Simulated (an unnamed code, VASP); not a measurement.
One calculation of Sc2Al, two programs

```xyz
6
Lattice="5.0934 0.0000 0.0000 -2.5467 4.4111 0.0000 0.0000 0.0000 6.3897" Properties=species:S:1:pos:R:3 pbc="T T T"
Sc    0.0000    0.0000    0.0000
Sc    0.0000    0.0000    3.1949
Sc    0.0000    2.9407    4.7923
Sc    2.5467    1.4704    1.5974
Al    0.0000    2.9407    1.5974
Al    2.5467    1.4704    4.7923
```

Change from the starting cell: strain +0.050 along x and y, +0.050 along z, atoms carried along.

Alike in both runs: task single point; functional PBEsol; k mesh 12 × 12 × 8; occupations gaussian, width 0.15 eV; no spin polarisation.

|  | VASP | unnamed code |
| --- | --- | --- |
| version | VASP 6.6.1 | unnamed code |
| potentials or method | VASP PAW PBE potentials, release 64 (Sc_sv, Al) | scalar-relativistic, plane waves, PAW |
| plane-wave cutoff (eV) | 520 | 420 |
| valence electrons in the cell | 50 | 50 |

```tsv
	VASP	unnamed code	unnamed code less VASP
gap on the k mesh at the Fermi level (eV)	none	none	-
pressure (GPa)	-8.2	-8.2	-0.02
traceless stress, the component that is largest in VASP (GPa)	0.77	0.78	+0.012
```

VASP's potentials were made for PBE, not for PBEsol. A gap of «none» marks a metal or a gap that the smearing closes. The functional is the same, so the differences come from potentials, cutoffs and numerics.

Cost of the runs:

- unnamed code: 10 s of wall time on 2 threads of an Intel Xeon Platinum 8259CL (Skylake/Cascade Lake), started by `dft run input.yaml --threads 2 --pin off --max-ram 5120MiB --backend cpu --events-out ev --progress --plain --runs-dir out`.

Each run was timed once on a shared host, so it is rough. A run may also have computed things that aren't shown. The unnamed code was a development build.
